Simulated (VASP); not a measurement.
Runs of VASP 6.6.1 on Nb. The structure is that of space group Im-3m (No. 229), or close to it. The cells are those of the table. 

```tsv
cell	gap on the mesh (eV)	pressure (GPa)
a = 2.948 Å, angles 109.5°, 1 atom	none	-11.7
a = 2.920 Å, angles 109.5°, 1 atom	none	-8.1
a = 2.863 Å, angles 109.5°, 1 atom	none	0.8
a = 2.833 Å, angles 109.5°, 1 atom	none	(a)
```

Alike in all rows: task single point; level PBE; potentials or basis VASP PAW PBE potentials, release 64 (Nb_sv); no spin polarisation; k mesh 10 × 10 × 10; cutoff (eV) 500; smearing fermi-dirac 0.1 eV.

Task: Fill in the values left out.

Result: (a) 6.2.

Caveats: the cell stands under tension (at least some runs); the cell stands under pressure (at least some runs).

A k mesh can miss the band edges, and the runs leave out spin-orbit coupling on Nb.

A gap of «none» marks levels without a gap at the run's occupations.

Timing: 4 timed runs behind this (PBE single point) needed 6.1 to 11 s of wall time each, on one MPI rank of Intel Xeon (Emerald Rapids) or Intel Xeon 8481C. Launch command: `mpirun -np 1 vasp_std > vasp.out`. The hosts were shared, so the times are rough.
